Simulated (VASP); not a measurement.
# Rb (Im-3m) in VASP: notebook

The runs below take Rb through relaxation of volume and atoms at fixed shape, single point, with PBE.

Program: VASP 6.6.1. These are calculated values, not measurements. Logs are shortened: lines on timing, memory, paths and dates and some standing lists are left out, and cuts for length are marked.

## (1) The cell of the first run

Symmetry: Im-3m, No. 229, cubic system. Conventional cell: a = 5.600 Å, b = 5.600 Å, c = 5.600 Å, α = 90.00°, β = 90.00°, γ = 90.00°.

## (2) Relaxation of volume and atoms at fixed shape, PBE

INCAR reads:

```
  ALGO = Normal
  EDIFF = 1E-7
  EDIFFG = -0.03
  ENCUT = 500
  GGA = PE
  GGA_COMPAT = False
  IBRION = 2
  ISIF = 8
  ISMEAR = 0
  LASPH = True
  LCHARG = False
  LREAL = False
  LWAVE = False
  NELM = 120
  NELMIN = 4
  NSW = 80
  PREC = Accurate
  SIGMA = 0.05
```

KPOINTS reads:

```
k-points
0
Gamma
  4 4 4
```

POSCAR reads:

```
Rb
1.0
    5.6000000000      0.0000000000      0.0000000000
    0.0000000000      5.6000000000      0.0000000000
    0.0000000000      0.0000000000      5.6000000000
Rb
2
Direct
    0.0000000000      0.0000000000      0.0000000000
    0.5000000000      0.5000000000      0.5000000000
```

Potentials or basis: VASP PAW PBE potentials, release 64 (Rb_sv).

Launch:

```sh
$ cat potpaw_PBE.64/Rb_sv/POTCAR > POTCAR
$ mpirun -np 1 vasp_std > vasp.out
```

OUTCAR:

```text
EDIFF = 1E-7
   EDIFFG = -0.03
   ENCUT = 500
   GGA = PE
   IBRION = 2
   ISIF = 8
   ISMEAR = 0
   LASPH = True
   LREAL = False
   NELM = 120
   NELMIN = 4
   NSW = 80
   PREC = Accurate

 ion  position               nearest neighbor table
   1  0.000  0.000  0.000-   2 4.85   2 4.85   2 4.85   2 4.85   2 4.85   2 4.85   2 4.85   2 4.85

   2  0.500  0.500  0.500-   1 4.85   1 4.85   1 4.85   1 4.85   1 4.85   1 4.85   1 4.85   1 4.85

  LATTYP: Found a simple cubic cell.
 ALAT       =     5.6000000000

  Lattice vectors:

 A1 = (   5.6000000000,   0.0000000000,   0.0000000000)
 A2 = (   0.0000000000,   5.6000000000,   0.0000000000)
 A3 = (   0.0000000000,   0.0000000000,   5.6000000000)

Analysis of symmetry for initial positions (statically):
=====================================================================
 Subroutine PRICEL returns following result:

  LATTYP: Found a body centered cubic cell.
 ALAT       =     5.6000000000

  Lattice vectors:

 A1 = (   2.8000000000,   2.8000000000,  -2.8000000000)
 A2 = (  -2.8000000000,   2.8000000000,   2.8000000000)
 A3 = (   2.8000000000,  -2.8000000000,   2.8000000000)

   2 primitive cells build up your supercell.

 Routine SETGRP: Setting up the symmetry group for a
 simple cubic supercell.

 Subroutine GETGRP returns: Found 48 space group operations
 (whereof 48 operations were pure point group operations)
 out of a pool of 48 trial point group operations.

The static configuration has the point symmetry O_h .

Analysis of symmetry for dynamics (positions and initial velocities):
=====================================================================
 Subroutine PRICEL returns following result:

  LATTYP: Found a body centered cubic cell.
 ALAT       =     5.6000000000

  Lattice vectors:

 A1 = (   2.8000000000,   2.8000000000,  -2.8000000000)
 A2 = (  -2.8000000000,   2.8000000000,   2.8000000000)
 A3 = (   2.8000000000,  -2.8000000000,   2.8000000000)

   2 primitive cells build up your supercell.

 Routine SETGRP: Setting up the symmetry group for a
 simple cubic supercell.

 Subroutine GETGRP returns: Found 48 space group operations
 (whereof 48 operations were pure point group operations)
 out of a pool of 48 trial point group operations.

The dynamic configuration has the point symmetry O_h .

 Subroutine INISYM returns: Found 48 space group operations
 (whereof 48 operations are pure point group operations),
 and found     2 'primitive' translations

----------------------------------------------------------------------------------------

                                     Primitive cell

  volume of cell :      87.8080

  direct lattice vectors                    reciprocal lattice vectors
     2.800000000  2.800000000 -2.800000000     0.178571429  0.178571429  0.000000000
    -2.800000000  2.800000000  2.800000000    -0.000000000  0.178571429  0.178571429
     2.800000000 -2.800000000  2.800000000     0.178571429  0.000000000  0.178571429

  length of vectors
     4.849742261  4.849742261  4.849742261     0.252538136  0.252538136  0.252538136

  position of ions in fractional coordinates (direct lattice)
     0.000000000  0.000000000  0.000000000

  ion indices of the primitive-cell ions
   primitive index   ion index
                 1           1

----------------------------------------------------------------------------------------

 KPOINTS: k-points

Automatic generation of k-mesh.
 Grid dimensions read from file:
 generate k-points for:    4    4    4

 Generating k-lattice:

  Cartesian coordinates                     Fractional coordinates (reciprocal lattice)
     0.044642857  0.000000000  0.000000000     0.250000000  0.000000000  0.000000000
     0.000000000  0.044642857  0.000000000     0.000000000  0.250000000  0.000000000
     0.000000000  0.000000000  0.044642857     0.000000000  0.000000000  0.250000000

  Length of vectors
     0.044642857  0.044642857  0.044642857

  Shift w.r.t. Gamma in fractional coordinates (k-lattice)
     0.000000000  0.000000000  0.000000000

 Subroutine IBZKPT returns following result:
 ===========================================

 Found     10 irreducible k-points:

 Following reciprocal coordinates:
            Coordinates               Weight
  0.000000  0.000000  0.000000      1.000000
  0.250000  0.000000  0.000000      6.000000
  0.500000  0.000000  0.000000      3.000000
  0.250000  0.250000  0.000000     12.000000
  0.500000  0.250000  0.000000     12.000000
  0.500000  0.500000  0.000000      3.000000
  0.250000  0.250000  0.250000      8.000000
  0.500000  0.250000  0.250000     12.000000
  0.500000  0.500000  0.250000      6.000000
  0.500000  0.500000  0.500000      1.000000
   k-points           NKPTS =     10   k-points in BZ     NKDIM =     10   number of bands    NBANDS=     13
   number of dos      NEDOS =    301   number of ions     NIONS =      2
   total plane-waves  NPLWV =  74088
   dimension x,y,z NGX =    42 NGY =   42 NGZ =   42
   dimension x,y,z NGXF=    84 NGYF=   84 NGZF=   84
   ions per type =               2
   NGX,Y,Z   is equivalent  to a cutoff of  12.47, 12.47, 12.47 a.u.
   NGXF,Y,Z  is equivalent  to a cutoff of  24.94, 24.94, 24.94 a.u.
 SYSTEM =  unknown system
   PREC   = accura    normal or accurate (medium, high low for compatibility)
   ISTART =      0    job   : 0-new  1-cont  2-samecut
   ICHARG =      2    charge: 1-file 2-atom 10-const
   ISPIN  =      1    spin polarized calculation?
   LNONCOLLINEAR =      F non collinear calculations
   LSORBIT =      F    spin-orbit coupling
   LASPH  =      T    aspherical Exc in radial PAW
   ENCUT  =  500.0 eV  36.75 Ry    6.06 a.u.  10.21 10.21 10.21*2*pi/ulx,y,z
   NELM   =    120;   NELMIN=  4; NELMDL= -5     # of ELM steps
   EDIFF  = 0.1E-06   stopping-criterion for ELM
   LREAL  =      F    real-space projection
   EDIFFG = -.3E-01   stopping-criterion for IOM
   NSW    =     80    number of steps for IOM
   IBRION =      2    ionic relax: 0-MD 1-quasi-New 2-CG
   NFREE  =      1    steps in history (QN), initial steepest desc. (CG)
   ISIF   =      8    stress and relaxation
   ISYM   =      2    0-nonsym 1-usesym 2-fastsym
   POTIM  = 0.5000    time-step for ionic-motion
   TEBEG  =    0.0;   TEEND  =   0.0 temperature during run
   PSTRESS=    0.0 pullay stress
   NELECT =      18.0000    total number of electrons
   NUPDOWN=      -1.0000    fix difference up-down
   EMIN   =  10.00;   EMAX   =-10.00  energy-range for DOS
   EFERMI =   0.00;   METHOD = LEGACY
   ISMEAR =     0;   SIGMA  =   0.05  broadening in eV -4-tet -1-fermi 0-gaus
   EFERMI_NEDOS =   21; number of points for ismear=-14 and -15
   IALGO  =     38    algorithm
   IMIX   =      4    mixing-type and parameters
     AMIX     =   0.40;   BMIX     =  1.00
     AMIX_MAG =   1.60;   BMIX_MAG =  1.00
  volume/ion in A,a.u.               =      87.81       592.56
  Fermi-wavevector in a.u.,A,eV,Ry     =   0.766145  1.447804  7.986323  0.586978
  Thomas-Fermi vector in A             =   1.866420
   LORBIT       =      0    0 simple, 1 ext, 2 COOP (PROOUT), +10 PAW based schemes
   GGA     = PE    functional components
   LHFCALC =     F    Hartree Fock is set to
   AEXX    =    0.0000 exact exchange contribution
   IVDW    =     0    specifies the selected vdW correction
   LEPSILON=     F    determine dielectric tensor
   LRPA    =     F    only Hartree local field effects (RPA)
 conjugate gradient relaxation of ions
 non-spin polarized calculation
 Gauss-broadening in eV      SIGMA  =   0.05
  energy-cutoff  :      500.00
  volume of cell :      175.62
 maximum number of plane-waves:      4492
 NGX is ok and might be reduce to    42

--------------------------------------- Ionic step        1  -------------------------------------------

 number of electron      18.0000001 magnetization

 Free energy of the ion-electron system (eV)
  ---------------------------------------------------
  ext. energy  EPLUGINS =         0.00000000
  ---------------------------------------------------
  free energy    TOTEN  =        -1.84443920 eV

  energy without entropy =       -1.83533814  energy(sigma->0) =       -1.83988867

------------------------ aborting loop because EDIFF is reached ----------------------------------------

  FORCE on cell =-STRESS in cart. coord.  units (eV):
  Direction    XX          YY          ZZ          XY          YZ          ZX
  --------------------------------------------------------------------------------------
  -------------------------------------------------------------------------------------
  Total        0.1364126      0.1364126      0.1364126      0.0000000      0.0000000      0.0000000
  in kB        1.2445173      1.2445173      1.2445173      0.0000000      0.0000000      0.0000000
  external PRESSURE =       1.2445173 kB  Pullay stress =       0.0000000 kB
[... 21 lines left out ...]
  energy  without entropy=       -1.8353381422  energy(sigma->0) =       -1.83988867

--------------------------------------- Ionic step        2  -------------------------------------------

 number of electron      18.0000000 magnetization

 E-fermi :   0.0331     XC(G=0):  -5.5292

 val. band max:       -0.2535245807   @ k =   0.5000   0.2500   0.0000
 cond. band min:       0.0524534428   @ k =   0.5000   0.2500   0.2500
 fundamental gap:      0.3059780235
 Fermi energy:         0.0330602516

 k-point     1 :       0.0000    0.0000    0.0000
  band No.  band energies     occupation
      1     -28.8191      2.00000
      2     -28.8105      2.00000
      3     -12.9335      2.00000
      4     -12.9335      2.00000
      5     -12.9335      2.00000
      6     -12.8588      2.00000
      7     -12.8588      2.00000
      8     -12.8588      2.00000
      9      -1.9360      2.00000
     10       1.3102      0.00000
     11       1.3102      0.00000
     12       3.3896      0.00000
     13       3.3896      0.00000
[... 175 lines left out ...]
  energy  without entropy=       -1.8365017400  energy(sigma->0) =       -1.84105227

--------------------------------------- Ionic step        3  -------------------------------------------

 number of electron      17.9999999 magnetization

 Free energy of the ion-electron system (eV)
  ---------------------------------------------------
  ext. energy  EPLUGINS =         0.00000000
  ---------------------------------------------------
  free energy    TOTEN  =        -1.84714130 eV

  energy without entropy =       -1.83804024  energy(sigma->0) =       -1.84259077

 E-fermi :  -0.0324     XC(G=0):  -5.4611

 val. band max:       -0.3135700634   @ k =   0.5000   0.2500   0.0000
 cond. band min:      -0.0130287778   @ k =   0.5000   0.2500   0.2500
 fundamental gap:      0.3005412856
 Fermi energy:        -0.0324219691

 k-point     1 :       0.0000    0.0000    0.0000
  band No.  band energies     occupation
      1     -28.8973      2.00000
      2     -28.8899      2.00000
      3     -13.0079      2.00000
      4     -13.0079      2.00000
      5     -13.0079      2.00000
      6     -12.9399      2.00000
      7     -12.9399      2.00000
      8     -12.9399      2.00000
      9      -1.9622      2.00000
     10       1.2657      0.00000
     11       1.2657      0.00000
     12       3.2522      0.00000
     13       3.2522      0.00000
[... 171 lines left out ...]
  FREE ENERGIE OF THE ION-ELECTRON SYSTEM (eV)
  ---------------------------------------------------
  free  energy   TOTEN  =        -1.8471413010 eV

  energy  without entropy=       -1.8380402449  energy(sigma->0) =       -1.84259077

 reached required accuracy - stopping structural energy minimisation
```

It took 64 s on 1 thread of Intel Xeon (Emerald Rapids), shared host; peak memory 0.25 GiB.

What came out:

* Free energy: -1.8471 eV
* Relaxed volume: 91.21 Å³/atom
* Relaxed cell: a = 5.671 Å, b = 5.671 Å, c = 5.671 Å, α = 90.00°, β = 90.00°, γ = 90.00°
* Space group after relaxing (to 0.1 Å): Im-3m (No. 229)
* Energy gained by relaxing: 1.4 meV/atom
* Ionic steps: 3
* Pressure after relaxing: 0.0 GPa
* Band gap on the k mesh: zero (bands 9 and 10 overlap by 1.90 eV)

The path:
```tsv
step	energy change (eV)	largest force (eV/Å)	pressure (GPa)	volume (Å³)
1	0.0000	0.0000	0.12	175.62
2	-0.0012	0.0000	0.09	177.36
3	-0.0027	0.0000	0.01	182.41
```

Final structure:
```xyz
2
Lattice="5.6713 0.0000 0.0000 0.0000 5.6713 0.0000 0.0000 0.0000 5.6713" Properties=species:S:1:pos:R:3 pbc="T T T"
Rb    0.0000    0.0000    0.0000
Rb    2.8357    2.8357    2.8357
```

Levels at points of the mesh, in eV from the Fermi level:
| k point | band 5 | band 6 | band 7 | band 8 | band 9 | band 10 | band 11 | band 12 | band 13 |
| --- | --- | --- | --- | --- | --- | --- | --- | --- | --- |
| (0.00, 0.00, 0.00) | -12.98 | -12.91 | -12.91 | -12.91 | -1.93 | 1.30 | 1.30 | 3.28 | 3.28 |
| (0.50, 0.00, 0.00) | -12.94 | -12.94 | -12.94 | -12.94 | -0.57 | -0.57 | 2.37 | 2.37 | 3.08 |
| (0.50, 0.50, 0.00) | -12.94 | -12.94 | -12.91 | -12.91 | 0.28 | 0.28 | 0.82 | 0.82 | 2.62 |
| (0.50, 0.50, 0.50) | -12.95 | -12.95 | -12.95 | -12.95 | 1.34 | 1.34 | 1.34 | 1.34 | 1.34 |

## (3) Single point, PBE

This run uses another cell than the first one, of 91.41 Å³/atom.

INCAR reads:

```
SYSTEM = Rb
PREC = Accurate
ENCUT = 500
EDIFF = 1E-6
ISMEAR = 0
SIGMA = 0.05
LREAL = .FALSE.
LASPH = .TRUE.
NELM = 120
ALGO = Normal
ISIF = 2
LWAVE = .FALSE.
LCHARG = .FALSE.
GGA = PE
NBANDS = 16
GGA_COMPAT = .FALSE.
```

KPOINTS reads:

```
regular mesh
0
G
  4 4 4
  0 0 0
```

POSCAR reads:

```
Rb
1.0
    5.6755770261      0.0000000000      0.0000000000
    0.0000000000      5.6755770261      0.0000000000
    0.0000000000      0.0000000000      5.6755770261
Rb
2
Direct
    0.0000000000      0.0000000000      0.0000000000
    0.5000000000      0.5000000000      0.5000000000
```

Potentials or basis: VASP PAW PBE potentials, release 64 (Rb_sv).

Launch:

```sh
$ cat potpaw_PBE.64/Rb_sv/POTCAR > POTCAR
$ mpirun -np 1 vasp_std > vasp.out
```

Wall time 24 s (1 thread of Intel Xeon 8481C, shared host); peak memory 0.24 GiB.

The run converged. Its results:

* Free energy: -1.8473 eV
* Pressure: 0.0 GPa
* Band gap on the k mesh: zero (bands 9 and 10 overlap by 1.90 eV)

Levels at points of the mesh, in eV from the Fermi level:
```tsv
k point	band 6	band 7	band 8	band 9	band 10	band 11	band 12	band 13
(0.00, 0.00, 0.00)	-12.91	-12.91	-12.91	-1.93	1.30	1.30	3.28	3.28
(0.50, 0.00, 0.00)	-12.94	-12.94	-12.94	-0.57	-0.57	2.37	2.37	3.08
(0.50, 0.50, 0.00)	-12.94	-12.91	-12.91	0.28	0.28	0.82	0.82	2.62
(0.50, 0.50, 0.50)	-12.95	-12.95	-12.95	1.33	1.33	1.33	1.33	1.33
```

The gap in the log of VASP goes by the Fermi energy; the results here count the filled bands.